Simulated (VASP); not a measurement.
# NaCl (Pm-3m) in VASP: a series of runs, part 2 of 2

VASP 6.6.1. The steps go on from the part before.

## (4) Elastic constants, LDA

File INCAR:

```
SYSTEM = NaCl
PREC = Accurate
ENCUT = 600
EDIFF = 1E-8
ISMEAR = -1
SIGMA = 0.05
LREAL = .False.
LASPH = .True.
NELM = 60
ALGO = Normal
ISIF = 3
LWAVE = .False.
LCHARG = .True.
IBRION = 6
NFREE = 2
POTIM = 0.015
NSW = 1
```

File KPOINTS:

```
Automatic mesh
0
Gamma
  6 6 6
  0 0 0
```

File POSCAR:

```
NaCl
1.0
    3.5021900000      0.0000000000      0.0000000000
    0.0000000000      3.5021900000      0.0000000000
    0.0000000000      0.0000000000      3.5021900000
Cl Na
1 1
Direct
    0.5000000000      0.5000000000      0.5000000000
    0.0000000000      0.0000000000      0.0000000000
```

Potentials or basis: VASP PAW LDA potentials, release 64 (Cl, Na_pv).

On the command line:

```
$ cat potpaw_LDA.64/Cl/POTCAR potpaw_LDA.64/Na_pv/POTCAR > POTCAR
$ mpirun -np 1 vasp_std > vasp.out
```

OUTCAR:

```text
SYSTEM = NaCl
   PREC = Accurate
   ENCUT = 600
   EDIFF = 1E-8
   ISMEAR = -1
   LREAL = .False.
   LASPH = .True.
   NELM = 60
   ISIF = 3
   IBRION = 6
   NFREE = 2
   POTIM = 0.015
   NSW = 1

 ion  position               nearest neighbor table
   1  0.500  0.500  0.500-
   2  0.000  0.000  0.000-

  LATTYP: Found a simple cubic cell.
 ALAT       =     3.5021900000

  Lattice vectors:

 A1 = (   3.5021900000,   0.0000000000,   0.0000000000)
 A2 = (   0.0000000000,   3.5021900000,   0.0000000000)
 A3 = (   0.0000000000,   0.0000000000,   3.5021900000)

Analysis of symmetry for initial positions (statically):
=====================================================================
 Subroutine PRICEL returns:
 Original cell was already a primitive cell.
[... 751 lines left out ...]
  x     0.00000     0.00000     0.00000     0.00000     0.00000     0.00000
  y     0.00000     0.00000     0.00000     0.00000     0.00000     0.00000
  z     0.00000     0.00000     0.00000     0.00000     0.00000     0.00000

 INTERNAL STRAIN TENSOR FOR ION    2 for displacements in x,y,z  (eV/Angst):
          X           Y           Z          XY          YZ          ZX
  --------------------------------------------------------------------------------
  x     0.00000     0.00000     0.00000     0.00000     0.00000     0.00000
  y     0.00000     0.00000     0.00000     0.00000     0.00000     0.00000
  z     0.00000     0.00000     0.00000     0.00000     0.00000     0.00000

 Eigenvectors and eigenvalues of the dynamical matrix
 ----------------------------------------------------

   1 f  =    1.412178 THz     8.872977 2PiTHz   47.105194 cm-1     5.840297 meV
             X         Y         Z           dx          dy          dz
      1.751095  1.751095  1.751095    -0.000000    0.619803    0.000000
      0.000000  0.000000  0.000000    -0.000000   -0.784758    0.000000
[... 21 lines left out ...]
   6 f/i=    0.013355 THz     0.083910 2PiTHz    0.445464 cm-1     0.055230 meV
             X         Y         Z           dx          dy          dz
      1.751095  1.751095  1.751095     0.784758    0.000000   -0.000000
      0.000000  0.000000  0.000000     0.619803   -0.000000    0.000000

--------------------------------------------------------------------------------------------------------

 ELASTIC MODULI CONTR FROM IONIC RELAXATION (kBar)
 Direction    XX          YY          ZZ          XY          YZ          ZX
 --------------------------------------------------------------------------------
 XX           0.0000      0.0000      0.0000      0.0000      0.0000      0.0000
 YY           0.0000      0.0000      0.0000      0.0000      0.0000      0.0000
 ZZ           0.0000      0.0000      0.0000      0.0000      0.0000      0.0000
 XY           0.0000      0.0000      0.0000      0.0000      0.0000      0.0000
 YZ           0.0000      0.0000      0.0000      0.0000      0.0000      0.0000
 ZX           0.0000      0.0000      0.0000      0.0000      0.0000      0.0000
 --------------------------------------------------------------------------------

 TOTAL ELASTIC MODULI (kBar)
 Direction    XX          YY          ZZ          XY          YZ          ZX
 --------------------------------------------------------------------------------
 XX         705.4464    -15.7197    -15.7197      0.0000     -0.0000      0.0000
 YY         -15.7197    705.4464    -15.7197      0.0000      0.0000      0.0000
 ZZ         -15.7197    -15.7197    705.4464      0.0000      0.0000      0.0000
 XY           0.0000      0.0000      0.0000    -42.0179      0.0000      0.0000
 YZ          -0.0000      0.0000      0.0000      0.0000    -42.0179      0.0000
 ZX           0.0000      0.0000      0.0000      0.0000      0.0000    -42.0179
 --------------------------------------------------------------------------------
```

stdout:

```text
POSCAR found type information on POSCAR ClNa
 POSCAR found :  2 types and       2 ions
 scaLAPACK will be used
 LDA part: xc-table for (Slater(with rela. corr.)+CA(PZ))
 , standard interpolation
 POSCAR, INCAR and KPOINTS ok, starting setup
 FFT: planning ... GRIDC
 FFT: planning ... GRID_SOFT
 FFT: planning ... GRID
 WAVECAR not read
 entering main loop
 Found     2 degrees of freedom:
 Adding 6 more for cell shape distortion
 Finite differences POTIM= 0.01500 DOF=   8
 bond charge predicted
 Finite differences progress:
 bond charge predicted
 Finite differences progress:
 bond charge predicted
 Finite differences progress:
 bond charge predicted
 Finite differences progress:
 bond charge predicted
 Finite differences progress:
 bond charge predicted
 Finite differences progress:
 bond charge predicted
 Finite differences progress:
 bond charge predicted
 Finite differences progress:
 bond charge predicted
 Finite differences progress:
 bond charge predicted
 Finite differences progress:
 bond charge predicted
 Finite differences progress:
 bond charge predicted
 Finite differences progress:
 bond charge predicted
 Finite differences progress:
 bond charge predicted
 Finite differences progress:
 bond charge predicted
 Finite differences progress:
 bond charge predicted
 Finite differences progress:
```

Run time: 4.6 min. Hardware: 1 thread of AMD EPYC 7R13, shared host; peak memory 0.17 GiB.

What came out:

```yaml
Elastic_constants_C11_C12_C44: 67, -5, -4 GPa
Voigt_bulk_modulus: 19 GPa
Highest_phonon_frequency_at_Γ_LO-TO_splitting_left_out: 47 cm⁻¹
```

Phonon frequencies in cm⁻¹ (negative: imaginary):
```tsv
q point	frequencies
(0.000, 0.000, 0.000)	0 0 0 47 47 47
```

Elastic tensor in Voigt notation (GPa, in the Cartesian axes of the cell as first typed):
```
67 -5 -5  0  0  0
-5 67 -5  0  0  0
-5 -5 67  0  0  0
 0  0  0 -4  0  0
 0  0  0  0 -4  0
 0  0  0  0  0 -4
```

Clamped-ion elastic tensor (GPa):
```
67 -5 -5  0  0  0
-5 67 -5  0  0  0
-5 -5 67  0  0  0
 0  0  0 -4  0  0
 0  0  0  0 -4  0
 0  0  0  0  0 -4
```

Note on the elastic constants: the cell is under a tension of 3.1 GPa (a pressure of −3.1 GPa), the mean of the first three numbers on OUTCAR's first "in kB" line. That line isn't among those quoted here. By convention, VASP's IBRION = 6 tables give the curvature of the energy in logarithmic strain, while the moduli and stability follow from the slopes of stress against strain. In a stressed cell the two differ by the pressure in the nine constants of the upper-left block (C11, C12, …, C33). So 3.1 GPa was taken from those nine, and the others, such as C44, are unchanged. That makes C11 67 GPa in place of 71, and the Voigt bulk modulus 19 GPa in place of 22. The table in the OUTCAR excerpt is as VASP printed it.

Caveat: the cell is under stress, which shifts elastic constants; the elastic tensor has a negative eigenvalue, so either the cell is unstable as it stands or the mesh is too thin.

## (5) Elastic constants, PBE

File INCAR:

```
PREC = Accurate ; ENCUT = 600
EDIFF = 1E-8 ; ISMEAR = -1
SIGMA = 0.05 ; LREAL = F
LASPH = T ; NELM = 100
ALGO = Normal ; ISIF = 3
LWAVE = F ; LCHARG = F
GGA = PE ; NBANDS = 14
IBRION = 6 ; NFREE = 2
POTIM = 0.015 ; NSW = 1
```

File KPOINTS:

```
Automatic mesh
0
Gamma
  6 6 6
```

POSCAR is that of step 4.

Potentials or basis: VASP PAW PBE potentials, release 64 (Cl, Na_pv).

On the command line:

```
$ cat potpaw_PBE.64/Cl/POTCAR potpaw_PBE.64/Na_pv/POTCAR > POTCAR
$ mpirun -np 1 vasp_std > vasp.out
```

OUTCAR:

```text
PREC = Accurate
   ENCUT = 600
   EDIFF = 1E-8
   ISMEAR = -1
   LREAL = F
   LASPH = T
   NELM = 100
   ISIF = 3
   GGA = PE
   IBRION = 6
   NFREE = 2
   POTIM = 0.015
   NSW = 1

 ion  position               nearest neighbor table
   1  0.500  0.500  0.500-
   2  0.000  0.000  0.000-

  LATTYP: Found a simple cubic cell.
 ALAT       =     3.5021900000

  Lattice vectors:

 A1 = (   3.5021900000,   0.0000000000,   0.0000000000)
 A2 = (   0.0000000000,   3.5021900000,   0.0000000000)
 A3 = (   0.0000000000,   0.0000000000,   3.5021900000)

Analysis of symmetry for initial positions (statically):
=====================================================================
 Subroutine PRICEL returns:
 Original cell was already a primitive cell.

 Routine SETGRP: Setting up the symmetry group for a
 simple cubic supercell.

 Subroutine GETGRP returns: Found 48 space group operations
 (whereof 48 operations were pure point group operations)
 out of a pool of 48 trial point group operations.

The static configuration has the point symmetry O_h .

Analysis of symmetry for dynamics (positions and initial velocities):
=====================================================================
 Subroutine PRICEL returns:
 Original cell was already a primitive cell.

 Routine SETGRP: Setting up the symmetry group for a
 simple cubic supercell.

 Subroutine GETGRP returns: Found 48 space group operations
 (whereof 48 operations were pure point group operations)
 out of a pool of 48 trial point group operations.

The dynamic configuration has the point symmetry O_h .

 Subroutine INISYM returns: Found 48 space group operations
 (whereof 48 operations are pure point group operations),
 and found     1 'primitive' translations

----------------------------------------------------------------------------------------

                                     Primitive cell

  volume of cell :      42.9555

  direct lattice vectors                    reciprocal lattice vectors
     3.502190000  0.000000000  0.000000000     0.285535622  0.000000000  0.000000000
     0.000000000  3.502190000  0.000000000     0.000000000  0.285535622  0.000000000
     0.000000000  0.000000000  3.502190000     0.000000000  0.000000000  0.285535622

  length of vectors
     3.502190000  3.502190000  3.502190000     0.285535622  0.285535622  0.285535622

  position of ions in fractional coordinates (direct lattice)
     0.500000000  0.500000000  0.500000000
     0.000000000  0.000000000  0.000000000

  ion indices of the primitive-cell ions
   primitive index   ion index
                 1           1
                 2           2
[... 297 lines left out ...]

 number of electron      13.9999987 magnetization

 Free energy of the ion-electron system (eV)
  ---------------------------------------------------
  ext. energy  EPLUGINS =         0.00000000
  ---------------------------------------------------
  free energy    TOTEN  =        -6.46859389 eV

  energy without entropy =       -6.46859389  energy(sigma->0) =       -6.46859389

 E-fermi :   1.5428     XC(G=0):  -8.4322

 val. band max:        0.4248167824   @ k =   0.0000   0.5000   0.5000
 cond. band min:       4.4037361734   @ k =   0.0000   0.0000   0.0000
 fundamental gap:      3.9789193910
 Fermi energy:         1.5428467769

 k-point     1 :       0.0000    0.0000    0.0000
  band No.  band energies     occupation
      1     -21.6495      2.00000
      2     -21.6495      2.00000
      3     -21.6495      2.00000
      4     -12.9510      2.00000
      5      -0.0658      2.00000
      6      -0.0658      2.00000
      7      -0.0658      2.00000
      8       4.4037      0.00000
      9       9.0041      0.00000
     10       9.0045      0.00000
     11      16.1131      0.00000
     12      16.1133      0.00000
     13      16.1133      0.00000
     14      16.3378      0.00000
[... 377 lines left out ...]
      1     -21.6595      2.00000
      2     -21.6574      2.00000
      3     -21.6477      2.00000
      4     -12.7873      2.00000
      5      -0.8952      2.00000
      6      -0.6118      2.00000
      7       0.0480      2.00000
      8       5.7835      0.00000
      9       9.5593      0.00000
     10       9.9480      0.00000
     11      12.8310      0.00000
     12      14.1412      0.00000
     13      15.1082      0.00000
     14      16.1730      0.00000

 [... further k-points ...]

------------------------ aborting loop because EDIFF is reached ----------------------------------------

  FORCE on cell =-STRESS in cart. coord.  units (eV):
  Direction    XX          YY          ZZ          XY          YZ          ZX
  --------------------------------------------------------------------------------------
  -------------------------------------------------------------------------------------
  Total        0.0278734      0.0276216      0.0276216      0.0000000     -0.0000000      0.0000000
  in kB        1.0396359      1.0302438      1.0302438      0.0000000     -0.0000000      0.0000000
  external PRESSURE =       1.0333745 kB  Pullay stress =       0.0000000 kB
[... 17 lines left out ...]
  FREE ENERGIE OF THE ION-ELECTRON SYSTEM (eV)
  ---------------------------------------------------
  free  energy   TOTEN  =        -6.4685938939 eV

  energy  without entropy=       -6.4685938938  energy(sigma->0) =       -6.46859389

 INTERNAL STRAIN TENSORS FROM STRAINED CELLS
 ============================================

 INTERNAL STRAIN TENSOR FOR ION    1 for displacements in x,y,z  (eV/Angst):
          X           Y           Z          XY          YZ          ZX
  --------------------------------------------------------------------------------
  x     0.00000     0.00000     0.00000     0.00000     0.00000    -0.00000
  y     0.00000     0.00000     0.00000     0.00000     0.00000     0.00000
  z     0.00000     0.00000     0.00000     0.00000     0.00000     0.00000

 INTERNAL STRAIN TENSORS FROM DISPLACED ATOMS
 ============================================

 INTERNAL STRAIN TENSOR FOR ION    1 for displacements in x,y,z  (eV/Angst):
          X           Y           Z          XY          YZ          ZX
  --------------------------------------------------------------------------------
  x     0.00000     0.00000     0.00000     0.00000     0.00000     0.00000
  y     0.00000     0.00000     0.00000     0.00000     0.00000     0.00000
  z     0.00000     0.00000     0.00000     0.00000     0.00000     0.00000

 INTERNAL STRAIN TENSOR FOR ION    2 for displacements in x,y,z  (eV/Angst):
          X           Y           Z          XY          YZ          ZX
  --------------------------------------------------------------------------------
  x     0.00000     0.00000     0.00000     0.00000     0.00000     0.00000
  y     0.00000     0.00000     0.00000     0.00000     0.00000     0.00000
  z     0.00000     0.00000     0.00000     0.00000     0.00000     0.00000

 Eigenvectors and eigenvalues of the dynamical matrix
 ----------------------------------------------------

   1 f  =    2.351340 THz    14.773905 2PiTHz   78.432260 cm-1     9.724356 meV
             X         Y         Z           dx          dy          dz
      1.751095  1.751095  1.751095     0.469772   -0.428040    0.061706
      0.000000  0.000000  0.000000    -0.566210    0.515910   -0.074373
[... 21 lines left out ...]
   6 f/i=    0.034403 THz     0.216159 2PiTHz    1.147555 cm-1     0.142279 meV
             X         Y         Z           dx          dy          dz
      1.751095  1.751095  1.751095     0.615400   -0.289345    0.360348
      0.000000  0.000000  0.000000     0.510584   -0.240063    0.298973

--------------------------------------------------------------------------------------------------------

 ELASTIC MODULI CONTR FROM IONIC RELAXATION (kBar)
 Direction    XX          YY          ZZ          XY          YZ          ZX
 --------------------------------------------------------------------------------
 XX           0.0000      0.0000      0.0000      0.0000      0.0000      0.0000
 YY           0.0000      0.0000      0.0000      0.0000      0.0000      0.0000
 ZZ           0.0000      0.0000      0.0000      0.0000      0.0000      0.0000
 XY           0.0000      0.0000      0.0000      0.0000      0.0000      0.0000
 YZ           0.0000      0.0000      0.0000      0.0000      0.0000      0.0000
 ZX           0.0000      0.0000      0.0000      0.0000      0.0000      0.0000
 --------------------------------------------------------------------------------

 TOTAL ELASTIC MODULI (kBar)
 Direction    XX          YY          ZZ          XY          YZ          ZX
 --------------------------------------------------------------------------------
 XX         768.3516      8.3269      8.3269     -0.0000      0.0000     -0.0000
 YY           8.3269    768.3516      8.3269     -0.0000     -0.0000      0.0000
 ZZ           8.3269      8.3269    768.3516      0.0000     -0.0000     -0.0000
 XY          -0.0000     -0.0000      0.0000    -25.5493      0.0000      0.0000
 YZ           0.0000     -0.0000     -0.0000      0.0000    -25.5493      0.0000
 ZX          -0.0000      0.0000     -0.0000      0.0000      0.0000    -25.5493
 --------------------------------------------------------------------------------
```

Wall time 6.4 min (1 thread of Intel Xeon Platinum 8259CL at 2.50GHz (Skylake/Cascade Lake), shared host); peak memory 0.22 GiB.

Results:

```yaml
Elastic_constants_C11_C12_C44: 77, 1, -3 GPa
Voigt_bulk_modulus: 26 GPa
Highest_phonon_frequency_at_Γ_LO-TO_splitting_left_out: 78 cm⁻¹
```

Phonon frequencies in cm⁻¹ (negative: imaginary):
| q point | frequencies |
| --- | --- |
| (0.000, 0.000, 0.000) | -1 -1 -1 78 78 78 |

Elastic tensor in Voigt notation (GPa, in the Cartesian axes of the cell as first typed):
```
77  1  1  0  0  0
 1 77  1  0  0  0
 1  1 77  0  0  0
 0  0  0 -3  0  0
 0  0  0  0 -3  0
 0  0  0  0  0 -3
```

Clamped-ion elastic tensor (GPa):
```
77  1  1  0  0  0
 1 77  1  0  0  0
 1  1 77  0  0  0
 0  0  0 -3  0  0
 0  0  0  0 -3  0
 0  0  0  0  0 -3
```

Note on the elastic constants: here the cell is under a pressure of 0.10 GPa, so 0.10 GPa was added to the nine constants of the upper-left block (C11, C12, …, C33). The stress quoted in this step is from later in the run. The table in the OUTCAR excerpt is as VASP printed it.

Caveat: the elastic tensor has a negative eigenvalue, so either the cell is unstable as it stands or the mesh is too thin.
